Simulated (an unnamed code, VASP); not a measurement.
**One calculation of CuAu, two programs**

```
Cu Au
1.0
     2.75800    0.00000    0.00000
     0.00000    2.75800    0.00000
     0.00000    0.00000    3.61495
Cu Au
1 1
Direct
  0.50000 0.50000 0.50000
  0.00000 0.00000 0.00000
```

Change from the starting cell: strain -0.015 along x and y, -0.015 along z, atoms carried along.

Alike in both runs: task single point; functional PBEsol; k mesh 18 × 18 × 14; occupations gaussian, width 0.15 eV; no spin polarisation.

```csv
,VASP,unnamed code
version,VASP 6.6.1,unnamed code
potentials or method,"VASP PAW PBE potentials, release 64 (Cu, Au)","scalar-relativistic, plane waves, PAW"
plane-wave cutoff (eV),520,420
valence electrons in the cell,22,38
```

The unnamed code gave:

* gap on the k mesh at the Fermi level (eV): none
* pressure (GPa): 6.3
* traceless stress, the component that is largest in VASP (GPa): -0.70

**Question.** Estimate VASP's values.

**Answer.** gap on the k mesh at the Fermi level (eV): none; pressure (GPa): 6.5; traceless stress, the component that is largest in VASP (GPa): -0.63.

VASP's potentials were made for PBE, not for PBEsol. A gap of «none» marks a metal or a gap that the smearing closes. With one functional, cell and mesh, what is left measures potentials, basis and numerics. VASP's potentials hold 22 valence electrons a cell and the unnamed code's 38, so a difference there can come from the potentials and not from the codes.

Spin-orbit coupling is off throughout.

Cost of the runs:

|  | VASP | unnamed code |
| --- | --- | --- |
| wall time | not given | 11 s |
| run on | 1 core | 1 thread |
| processor | AMD EPYC 9R45 (Zen 5) | Arm Neoverse V2 |
| launch command | `mpirun -np 1 vasp_std > vasp.out` | `dft run input.yaml --threads 1 --pin off --max-ram 2560MiB --backend cpu --events-out ev --progress --plain --runs-dir out` |

Each time is that of a single run on a shared host, so it is rough. A run may also have computed things that aren't shown. The unnamed code was a development build. These times show the scale of the cost.
